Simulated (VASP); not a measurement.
# HC18N in VASP: a series of runs, part 2 of 2

VASP 6.6.1. The steps go on from the part before.

## Step 3: Single point, r2SCAN+D3(BJ)

POSCAR

```
HC18N
1.0
    7.3980000000      0.0000000000      0.0000000000
   -3.6990000000      6.4068560000      0.0000000000
    0.0000000000      0.0000000000     11.0000000000
C N H
18 1 1
Direct
   -0.0060049170     -0.0139569180      0.0859396467
    0.2136346788      0.0959924633      0.0862846860
   -0.0072666973      0.3174451312      0.0853349109
    0.2128414496      0.4241910396      0.0935641227
   -0.0071906979      0.6529490974      0.0853445830
    0.2135361295      0.7665191217      0.0935099954
    0.3243876411     -0.0164450308      0.0905359646
    0.5512379850      0.0969788968      0.0905757671
    0.3241996646      0.3190083841      0.0909529626
    0.5514345439      0.4326257780      0.0909867635
    0.3196417126      0.6486696445      0.1200831568
    0.5559942396      0.7668590401      0.1201593415
    0.6620895065     -0.0092166655      0.0935643916
    0.8828165412      0.0979504889      0.0853827516
    0.6620008818      0.3201719953      0.0863211956
    0.8816387412      0.4298558421      0.0859271695
    0.6627892033      0.6491653675      0.0935966568
    0.8828809107      0.7625205181      0.0853448405
    0.4377178016      0.7009139577      0.2362561483
    0.4375283209      0.8278361981      0.2721531053
```

INCAR.step1

```
ALGO = Normal ; EDIFF = 1E-4
ENCUT = 520 ; GGA = PE
ISMEAR = 0 ; LASPH = True
LCHARG = False ; LREAL = Auto
LWAVE = True ; NBANDS = 55
NELM = 60 ; PREC = Accurate
SIGMA = 0.05
```

INCAR.step2

```
ALGO = Normal ; EDIFF = 1E-7
ENCUT = 520 ; ISIF = 2
ISMEAR = 0 ; ISTART = 1
IVDW = 12 ; LASPH = True
LCHARG = False ; LMIXTAU = True
LREAL = Auto ; LWAVE = False
METAGGA = R2SCAN ; NBANDS = 55
NELM = 60 ; PREC = Accurate
SIGMA = 0.05 ; VDW_A1 = 0.49484001
VDW_A2 = 5.73083694 ; VDW_S6 = 1.0
VDW_S8 = 0.78981345
```

KPOINTS

```
k-points
0
Gamma
  2 2 1
```

Potentials or basis: VASP PAW PBE potentials, release 64 (C, N, H).

The run is started by

```
$ cat potpaw_PBE.64/C/POTCAR potpaw_PBE.64/N/POTCAR potpaw_PBE.64/H/POTCAR > POTCAR
$ cp INCAR.step1 INCAR
$ mpirun -np 1 vasp_std > vasp.out
$ cp INCAR.step2 INCAR
$ mpirun -np 1 vasp_std > vasp.out
```

OUTCAR:

```text
EDIFF = 1E-7
   ENCUT = 520
   ISIF = 2
   ISMEAR = 0
   ISTART = 1
   IVDW = 12
   LASPH = True
   LREAL = Auto
   METAGGA = R2SCAN
   NELM = 60
   PREC = Accurate
 IVDW          = 12

 ion  position               nearest neighbor table
   1  0.994  0.986  0.086-   2 1.41  14 1.43  18 1.43
   2  0.214  0.096  0.086-   1 1.41   9 1.43   7 1.43
   3  0.993  0.317  0.085-  14 1.41   4 1.41  16 1.43
   4  0.213  0.424  0.094-   9 1.39   3 1.41  11 1.47
[... 450 lines left out ...]
  -------------------------------------------------------------------------------------
  Total       1.20309    -0.33711     0.00598     1.36375     0.03407    -0.02018
  in kB       3.69705    -1.03593     0.01837     4.19078     0.10470    -0.06200
  external pressure =        0.89 kB  Pullay stress =        0.00 kB

 VOLUME and BASIS-vectors are now :
 -----------------------------------------------------------------------------
  energy-cutoff  :      520.00
  volume of cell :      521.38
      direct lattice vectors                 reciprocal lattice vectors
     7.398000000  0.000000000  0.000000000     0.135171668  0.078041398  0.000000000
    -3.699000000  6.406856000  0.000000000     0.000000000  0.156082796  0.000000000
     0.000000000  0.000000000 11.000000000     0.000000000  0.000000000  0.090909091

 POSITION                                       TOTAL-FORCE (eV/Angst)
 -----------------------------------------------------------------------------------
      3.70620      6.31744      0.94534        -0.002148     -0.017648     -0.000008
      1.22539      0.61501      0.94913         0.006602      0.006089      0.000761
      6.17001      2.03383      0.93868        -0.004599      0.010303     -0.005231
      0.00552      2.71773      1.02921        -0.006619      0.014479     -0.006574
      4.92954      4.18335      0.93879         0.000143      0.005725     -0.001325
     -1.25561      4.91098      1.02861         0.006887     -0.006870     -0.010658
[... 12 lines left out ...]
      0.64556      4.49065      2.59882         0.031369     -0.056806      0.090608
      0.17467      5.30383      2.99368        -0.036655      0.069081      0.058979
 -----------------------------------------------------------------------------------
    total drift:                                0.028310     -0.002114      0.018229

  FREE ENERGIE OF THE ION-ELECTRON SYSTEM (eV)
  ---------------------------------------------------
  free  energy   TOTEN  =      -189.1446795348 eV

  energy  without entropy=     -189.1446757880  energy(sigma->0) =     -189.14467766
```

Run time: 9.3 min. Hardware: 1 thread of Intel Xeon Platinum 8488C (Sapphire Rapids), shared host; peak memory 0.68 GiB.

What came out:

| Property | Result |
| --- | --- |
| Free energy | -189.1447 eV |
| Largest force | 0.111 eV/Å |
| Band gap on the k mesh | 0.29 eV |
| Dispersion energy per atom | -0.034 eV |

Forces in eV/Å, atoms in the order of the input:
```
C   -0.002 -0.018  0.000
C    0.007  0.006  0.001
C   -0.005  0.010 -0.005
C   -0.007  0.014 -0.007
C    0.000  0.006 -0.001
C    0.007 -0.007 -0.011
C   -0.003  0.014 -0.005
C   -0.010  0.011 -0.008
C    0.018 -0.001 -0.003
C   -0.005 -0.024 -0.006
C   -0.046 -0.049 -0.035
C    0.066  0.013 -0.049
C   -0.001 -0.006 -0.017
C   -0.001 -0.008  0.001
C   -0.007 -0.010  0.006
C    0.010  0.002 -0.002
C   -0.017  0.016 -0.003
C    0.002  0.019 -0.005
N    0.031 -0.057  0.091
H   -0.037  0.069  0.059
```

Caveat: the k points lie up to 0.49 Å⁻¹ apart; there is no dipole correction, which matters where the two faces differ; semilocal functionals underestimate gaps, and a narrow one can read as zero; the PAW data sets were made with another functional, which shifts forces and pressure a little.
